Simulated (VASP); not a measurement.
# CdTe (F-43m) in VASP: a series of runs

The runs below take CdTe through single point, relaxation of the atoms, with PBE.

Everything below comes from runs of VASP 6.6.1. Logs are shortened: lines on timing, memory, paths and dates and some standing lists are left out, and cuts for length are marked.

**1. The cell of the first run**

The structure is cubic, space group F-43m (No. 216). The conventional cell has a = 6.410 Å, b = 6.410 Å, c = 6.410 Å, α = 90.00°, β = 90.00°, γ = 90.00°. Within 3.7 Å of Cd (site symmetry -43m) lie 4 Te at 2.78 Å. Within 3.7 Å of Te (site symmetry -43m) lie 4 Cd at 2.78 Å.

**2. Single point, PBE**

INCAR

```
ALGO     = Normal         # electronic algorithm
EDIFF    = 1E-6           # SCF threshold, eV
ENCUT    = 500            # plane-wave cutoff, eV
GGA      = PE             # functional
GGA_COMPAT= F            
ISIF     = 2              # what is computed and relaxed
ISMEAR   = -1             # smearing method
LASPH    = T              # aspherical terms in the spheres
LCHARG   = F              # write CHGCAR
LREAL    = F              # projectors in reciprocal space
LWAVE    = F              # write WAVECAR
NBANDS   = 16             # bands
NELM     = 120            # most SCF steps
PREC     = Accurate       # precision mode
SIGMA    = 0.02           # smearing width, eV
```

KPOINTS

```
k-points
0
Gamma
  8 8 8
```

POSCAR

```
CdTe
1.0
    0.0000000000      3.2050000000      3.2050000000
    3.2050000000      0.0000000000      3.2050000000
    3.2050000000      3.2050000000      0.0000000000
Cd Te
1 1
Direct
    0.0000000000      0.0000000000      0.0000000000
    0.2500000000      0.2500000000      0.2500000000
```

Potentials or basis: VASP PAW PBE potentials, release 64 (Cd, Te).

The run is started by

```
> cat potpaw_PBE.64/Cd/POTCAR potpaw_PBE.64/Te/POTCAR > POTCAR
> mpirun -np 1 vasp_std > vasp.out
```

OUTCAR:

```text
EDIFF = 1E-6
   ENCUT = 500
   GGA = PE
   ISIF = 2
   ISMEAR = -1
   LASPH = T
   LREAL = F
   NELM = 120
   PREC = Accurate

 ion  position               nearest neighbor table
   1  0.000  0.000  0.000-   2 2.78   2 2.78   2 2.78   2 2.78
   2  0.250  0.250  0.250-   1 2.78   1 2.78   1 2.78   1 2.78

  LATTYP: Found a face centered cubic cell.
 ALAT       =     6.4100000000

  Lattice vectors:

 A1 = (   0.0000000000,   3.2050000000,   3.2050000000)
 A2 = (   3.2050000000,   0.0000000000,   3.2050000000)
 A3 = (   3.2050000000,   3.2050000000,   0.0000000000)

Analysis of symmetry for initial positions (statically):
=====================================================================
 Subroutine PRICEL returns:
 Original cell was already a primitive cell.

 Routine SETGRP: Setting up the symmetry group for a
 face centered cubic supercell.

 Subroutine GETGRP returns: Found 24 space group operations
 (whereof 24 operations were pure point group operations)
 out of a pool of 48 trial point group operations.

The static configuration has the point symmetry T_d .

Analysis of symmetry for dynamics (positions and initial velocities):
=====================================================================
 Subroutine PRICEL returns:
 Original cell was already a primitive cell.

 Routine SETGRP: Setting up the symmetry group for a
 face centered cubic supercell.

 Subroutine GETGRP returns: Found 24 space group operations
 (whereof 24 operations were pure point group operations)
 out of a pool of 48 trial point group operations.

The dynamic configuration has the point symmetry T_d .

 Subroutine INISYM returns: Found 24 space group operations
 (whereof 24 operations are pure point group operations),
 and found     1 'primitive' translations

----------------------------------------------------------------------------------------

                                     Primitive cell

  volume of cell :      65.8437

  direct lattice vectors                    reciprocal lattice vectors
     0.000000000  3.205000000  3.205000000    -0.156006240  0.156006240  0.156006240
     3.205000000  0.000000000  3.205000000     0.156006240 -0.156006240  0.156006240
     3.205000000  3.205000000  0.000000000     0.156006240  0.156006240 -0.156006240

  length of vectors
     4.532554467  4.532554467  4.532554467     0.270210734  0.270210734  0.270210734

  position of ions in fractional coordinates (direct lattice)
     0.000000000  0.000000000  0.000000000
     0.250000000  0.250000000  0.250000000

  ion indices of the primitive-cell ions
   primitive index   ion index
                 1           1
                 2           2

----------------------------------------------------------------------------------------

 KPOINTS: k-points

Automatic generation of k-mesh.
 Grid dimensions read from file:
 generate k-points for:    8    8    8

 Generating k-lattice:

  Cartesian coordinates                     Fractional coordinates (reciprocal lattice)
    -0.019500780  0.019500780  0.019500780     0.125000000  0.000000000  0.000000000
     0.019500780 -0.019500780  0.019500780     0.000000000  0.125000000  0.000000000
     0.019500780  0.019500780 -0.019500780     0.000000000  0.000000000  0.125000000

  Length of vectors
     0.033776342  0.033776342  0.033776342

  Shift w.r.t. Gamma in fractional coordinates (k-lattice)
     0.000000000  0.000000000  0.000000000

 Subroutine IBZKPT returns following result:
 ===========================================

 Found     29 irreducible k-points:

 Following reciprocal coordinates:
            Coordinates               Weight
  0.000000  0.000000  0.000000      1.000000
  0.125000  0.000000  0.000000      8.000000
  0.250000  0.000000  0.000000      8.000000
  0.375000  0.000000  0.000000      8.000000
  0.500000  0.000000  0.000000      4.000000
  0.125000  0.125000  0.000000      6.000000
[... 16 lines left out ...]
  0.500000  0.250000  0.125000     48.000000
 -0.375000  0.250000  0.125000     24.000000
 [... further k-points ...]
   k-points           NKPTS =     29   k-points in BZ     NKDIM =     29   number of bands    NBANDS=     16
   number of dos      NEDOS =    301   number of ions     NIONS =      2
   total plane-waves  NPLWV =  46656
   dimension x,y,z NGX =    36 NGY =   36 NGZ =   36
   dimension x,y,z NGXF=    72 NGYF=   72 NGZF=   72
   ions per type =               1   1
   NGX,Y,Z   is equivalent  to a cutoff of  13.20, 13.20, 13.20 a.u.
   NGXF,Y,Z  is equivalent  to a cutoff of  26.41, 26.41, 26.41 a.u.
 SYSTEM =  unknown system
   PREC   = accura    normal or accurate (medium, high low for compatibility)
   ISTART =      0    job   : 0-new  1-cont  2-samecut
   ICHARG =      2    charge: 1-file 2-atom 10-const
   ISPIN  =      1    spin polarized calculation?
   LNONCOLLINEAR =      F non collinear calculations
   LSORBIT =      F    spin-orbit coupling
   LASPH  =      T    aspherical Exc in radial PAW
   ENCUT  =  500.0 eV  36.75 Ry    6.06 a.u.   8.26  8.26  8.26*2*pi/ulx,y,z
   NELM   =    120;   NELMIN=  2; NELMDL= -5     # of ELM steps
   EDIFF  = 0.1E-05   stopping-criterion for ELM
   LREAL  =      F    real-space projection
   EDIFFG = 0.1E-04   stopping-criterion for IOM
   NSW    =      0    number of steps for IOM
   IBRION =     -1    ionic relax: 0-MD 1-quasi-New 2-CG
   NFREE  =      0    steps in history (QN), initial steepest desc. (CG)
   ISIF   =      2    stress and relaxation
   ISYM   =      2    0-nonsym 1-usesym 2-fastsym
   POTIM  = 0.5000    time-step for ionic-motion
   TEBEG  =    0.0;   TEEND  =   0.0 temperature during run
   PSTRESS=    0.0 pullay stress
   NELECT =      18.0000    total number of electrons
   NUPDOWN=      -1.0000    fix difference up-down
   EMIN   =  10.00;   EMAX   =-10.00  energy-range for DOS
   EFERMI =   0.00;   METHOD = LEGACY
   ISMEAR =    -1;   SIGMA  =   0.02  broadening in eV -4-tet -1-fermi 0-gaus
   EFERMI_NEDOS =   21; number of points for ismear=-14 and -15
   IALGO  =     38    algorithm
   IMIX   =      4    mixing-type and parameters
     AMIX     =   0.40;   BMIX     =  1.00
     AMIX_MAG =   1.60;   BMIX_MAG =  1.00
  volume/ion in A,a.u.               =      32.92       222.17
  Fermi-wavevector in a.u.,A,eV,Ry     =   1.062497  2.007828 15.359610  1.128899
  Thomas-Fermi vector in A             =   2.197950
   LORBIT       =      0    0 simple, 1 ext, 2 COOP (PROOUT), +10 PAW based schemes
   GGA     = PE    functional components
   LHFCALC =     F    Hartree Fock is set to
   AEXX    =    0.0000 exact exchange contribution
   IVDW    =     0    specifies the selected vdW correction
   LEPSILON=     F    determine dielectric tensor
   LRPA    =     F    only Hartree local field effects (RPA)
 non-spin polarized calculation
  energy-cutoff  :      500.00
  volume of cell :       65.84
 maximum number of plane-waves:      1700
 NGX is ok and might be reduce to    36

 number of electron      17.9999995 magnetization

 Free energy of the ion-electron system (eV)
  ---------------------------------------------------
  ext. energy  EPLUGINS =         0.00000000
  ---------------------------------------------------
  free energy    TOTEN  =        -4.72669922 eV

  energy without entropy =       -4.72669922  energy(sigma->0) =       -4.72669922

 E-fermi :   3.1002     XC(G=0):  -8.7323

 val. band max:        2.6547453700   @ k =   0.0000   0.0000   0.0000
 cond. band min:       3.5277667960   @ k =   0.0000   0.0000   0.0000
 fundamental gap:      0.8730214260
 Fermi energy:         3.1002300080

 k-point     1 :       0.0000    0.0000    0.0000
  band No.  band energies     occupation
      1      -8.7138      2.00000
      2      -5.7524      2.00000
      3      -5.7524      2.00000
      4      -5.7524      2.00000
      5      -5.4665      2.00000
      6      -5.4665      2.00000
[... 8 lines left out ...]
     15      12.0696      0.00000
     16      12.0696      0.00000

 k-point     2 :       0.1250    0.0000    0.0000
  band No.  band energies     occupation
      1      -8.6510      2.00000
      2      -5.7402      2.00000
      3      -5.7402      2.00000
      4      -5.7053      2.00000
      5      -5.4675      2.00000
      6      -5.4675      2.00000
[... 8 lines left out ...]
     15      11.3240      0.00000
     16      11.3240      0.00000

 k-point     3 :       0.2500    0.0000    0.0000
  band No.  band energies     occupation
      1      -8.4984      2.00000
      2      -5.7131      2.00000
      3      -5.7131      2.00000
      4      -5.5438      2.00000
      5      -5.4671      2.00000
      6      -5.4671      2.00000
[... 8 lines left out ...]
     15      11.1205      0.00000
     16      11.1205      0.00000

 k-point     4 :       0.3750    0.0000    0.0000
  band No.  band energies     occupation
      1      -8.3472      2.00000
      2      -5.6906      2.00000
      3      -5.6906      2.00000
      4      -5.4611      2.00000
      5      -5.4611      2.00000
      6      -5.2672      2.00000
[... 8 lines left out ...]
     15      11.9538      0.00000
     16      11.9538      0.00000
[... 324 lines left out ...]
 k-point    22 :       0.3750    0.2500    0.1250
  band No.  band energies     occupation
      1      -8.3869      2.00000
      2      -5.6825      2.00000
      3      -5.6694      2.00000
      4      -5.5238      2.00000
      5      -5.4566      2.00000
      6      -5.3816      2.00000
[... 8 lines left out ...]
     15      12.5326      0.00000
     16      13.1943      0.00000

 k-point    23 :       0.5000    0.2500    0.1250
  band No.  band energies     occupation
      1      -8.2690      2.00000
      2      -5.6609      2.00000
      3      -5.6499      2.00000
      4      -5.4983      2.00000
      5      -5.4561      2.00000
      6      -5.1379      2.00000
[... 8 lines left out ...]
     15      12.7256      0.00000
     16      13.4370      0.00000

 k-point    24 :      -0.3750    0.2500    0.1250
  band No.  band energies     occupation
      1      -8.2216      2.00000
      2      -5.6556      2.00000
      3      -5.6417      2.00000
      4      -5.4844      2.00000
      5      -5.4609      2.00000
      6      -4.9827      2.00000
[... 8 lines left out ...]
     15      12.8245      0.00000
     16      13.3794      0.00000

 [... further k-points ...]

------------------------ aborting loop because EDIFF is reached ----------------------------------------

  FORCE on cell =-STRESS in cart. coord.  units (eV):
  Direction    XX          YY          ZZ          XY          YZ          ZX
  --------------------------------------------------------------------------------------
  -------------------------------------------------------------------------------------
  Total        1.8022957      1.8022957      1.8022957      0.0000000      0.0000000      0.0000000
  in kB       43.8553459     43.8553459     43.8553459      0.0000000      0.0000000      0.0000000
  external PRESSURE =      43.8553459 kB  Pullay stress =       0.0000000 kB

 VOLUME and BASIS-vectors are now :
 -----------------------------------------------------------------------------
  energy-cutoff  :      500.00
  volume of cell :       65.84
      direct lattice vectors                 reciprocal lattice vectors
     0.000000000  3.205000000  3.205000000    -0.156006240  0.156006240  0.156006240
     3.205000000  0.000000000  3.205000000     0.156006240 -0.156006240  0.156006240
     3.205000000  3.205000000  0.000000000     0.156006240  0.156006240 -0.156006240

 POSITION                                       TOTAL-FORCE (eV/Angst)
 -----------------------------------------------------------------------------------
      0.00000      0.00000      0.00000         0.000000      0.000000      0.000000
      1.60250      1.60250      1.60250        -0.000000     -0.000000     -0.000000
 -----------------------------------------------------------------------------------
    total drift:                                0.000000      0.000000      0.000000

  FREE ENERGIE OF THE ION-ELECTRON SYSTEM (eV)
  ---------------------------------------------------
  free  energy   TOTEN  =        -4.7266992189 eV

  energy  without entropy=       -4.7266992189  energy(sigma->0) =       -4.72669922
```

Wall time 23 s (1 thread of Intel Xeon (Emerald Rapids), shared host); peak memory 0.21 GiB.

Results:

| Quantity | Value |
| --- | --- |
| Free energy | -4.7267 eV |
| Pressure | 4.4 GPa |
| Band gap on the k mesh | 0.87 eV |

Levels at points of the mesh, in eV from the valence-band top:
```csv
k point,band 7,band 8,band 9,band 10,band 11,band 12
"(0.00, 0.00, 0.00)",0.00,0.00,0.00,0.87,4.58,4.58
"(0.50, 0.00, 0.00)",-4.62,-0.83,-0.83,1.85,5.17,5.17
"(0.50, 0.50, 0.00)",-4.47,-1.98,-1.98,2.53,2.66,9.03
```

Caveat: the cell stands under pressure; spin-orbit coupling is left out, which moves the levels of the heavy elements. As with any semilocal functional, this PBE gap is likely too small.

**3. Relaxation of the atoms, PBE**

INCAR

```
SYSTEM = CdTe
PREC = Accurate
ENCUT = 450
EDIFF = 1E-7
ISMEAR = -1
SIGMA = 0.02
LREAL = .False.
LASPH = .True.
NELM = 120
ALGO = Normal
ISIF = 2
LWAVE = .False.
LCHARG = .False.
GGA = PE
IBRION = 2
NSW = 80
EDIFFG = -0.02
GGA_COMPAT = .False.
NELMIN = 4
```

KPOINTS

```
Automatic mesh
0
Gamma
  8 8 8
  0 0 0
```

POSCAR is that of step 2.

Potentials or basis: VASP PAW PBE potentials, release 64 (Cd, Te).

The run is started by

```
> cat potpaw_PBE.64/Cd/POTCAR potpaw_PBE.64/Te/POTCAR > POTCAR
> mpirun -np 1 vasp_std > vasp.out
```

Run time: 14 s. Hardware: 1 thread of Intel Xeon (Emerald Rapids), shared host; peak memory 0.18 GiB.

Results (log left out):

```yaml
Free_energy: -4.7262 eV
Pressure_after_relaxing: 4.3 GPa
Band_gap_on_the_k_mesh: 0.87 eV
```

Final structure:
```cif
data_structure
_symmetry_space_group_name_H-M 'P 1'
_symmetry_Int_Tables_number 1
_cell_length_a 4.5326
_cell_length_b 4.5326
_cell_length_c 4.5326
_cell_angle_alpha 60.000
_cell_angle_beta 60.000
_cell_angle_gamma 60.000
_cell_volume 65.84
loop_
_atom_site_label
_atom_site_type_symbol
_atom_site_fract_x
_atom_site_fract_y
_atom_site_fract_z
_atom_site_occupancy
Cd1 Cd 0.00000 0.00000 0.00000 1
Te1 Te 0.25000 0.25000 0.25000 1
```

Levels at points of the mesh, in eV from the valence-band top:
| k point | band 6 | band 7 | band 8 | band 9 | band 10 | band 11 | band 12 | band 13 |
| --- | --- | --- | --- | --- | --- | --- | --- | --- |
| (0.00, 0.00, 0.00) | -8.12 | 0.00 | 0.00 | 0.00 | 0.87 | 4.58 | 4.58 | 4.58 |
| (0.50, 0.00, 0.00) | -7.74 | -4.62 | -0.83 | -0.83 | 1.85 | 5.17 | 5.17 | 7.10 |
| (0.50, 0.50, 0.00) | -7.59 | -4.47 | -1.98 | -1.98 | 2.53 | 2.66 | 9.03 | 9.30 |

Caveat: the relaxation stopped at its first step, so nothing moved; spin-orbit coupling is left out, which moves the levels of the heavy elements.
